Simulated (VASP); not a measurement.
Set up this calculation in VASP 6.6.1, as the native input.

```yaml
Task: single point
Functional: PBE
Potentials_or_basis: VASP PAW PBE potentials, release 64 (W_sv, F)
Cutoff: 640 eV
k_mesh: 3 × 3 × 3
Occupations: fermi-dirac, width 1 eV
Spin: no spin polarisation
Dipole_correction: no
Second_try: not_converged
Further_INCAR_settings: ALGO = All; EDIFF = 1e-06; NBANDS = 130
```

The structure of W16F (a cell with a defect) lies in POSCAR:

```
W16F
1.0
    6.5174839000      0.0000000000      0.0000000000
    0.0000000000      6.5174839000      0.0000000000
    0.0000000000      0.0000000000      6.5174839000
W F
16 1
Direct
    0.0071926530     -0.0072879351      0.0014939814
    0.2497043376      0.2465228951      0.2376105601
    0.0001018798      0.0013420823      0.4912426404
    0.2495426187      0.2461276506      0.7480587716
    0.0001994635      0.5027097957     -0.0069456251
    0.2493201402      0.7588442221      0.2353385177
    0.0392491955      0.5148172288      0.4789748694
    0.2492946703      0.7565149490      0.7475601129
    0.4919895544     -0.0076116797      0.0013767583
    0.7492761125      0.2439803495      0.2291088130
    0.4990129703      0.0009778313      0.4913009451
    0.7493067992      0.2077562478      0.7863193954
    0.4988939060      0.5029717066     -0.0069081874
    0.7495955609      0.7516520294      0.2424651943
    0.4598619722      0.5154585806      0.4792466001
    0.7499332680      0.7646892691      0.7499403259
    0.7493298142      0.4289497363      0.5657318156
```

These files were run (other wordings do the same):

INCAR

```
  PREC = Accurate
  ENCUT = 640
  EDIFF = 1E-6
  ISMEAR = -1
  SIGMA = 1.0
  LREAL = False
  LASPH = True
  NELM = 300
  ALGO = All
  ISIF = 2
  LWAVE = False
  LCHARG = False
  GGA = PE
  NBANDS = 130
  GGA_COMPAT = False
  ISEARCH = 1
  KPAR = 4
```

KPOINTS

```
regular mesh
0
Gamma
  3 3 3
```

Potentials or basis: VASP PAW PBE potentials, release 64 (W_sv, F).

Launch:

```sh
$ cat potpaw_PBE.64/W_sv/POTCAR potpaw_PBE.64/F/POTCAR > POTCAR
$ mpirun -np 4 vasp_std > vasp.out
```

Results of the run:

The pressure is 6.2 GPa and the largest force is 0.410 eV/Å. The band gap on the k mesh is zero (an odd number of electrons rules out a gap without spin polarisation).

Caveat: so wide a smearing shifts energies and pressures; spin-orbit coupling is left out, which moves the levels of the heavy elements.

It took 41 min on 4 MPI ranks on AMD EPYC 9R45 96-Core Processor (Zen 5), with other jobs on the host, peak memory 1.2 GiB a rank.
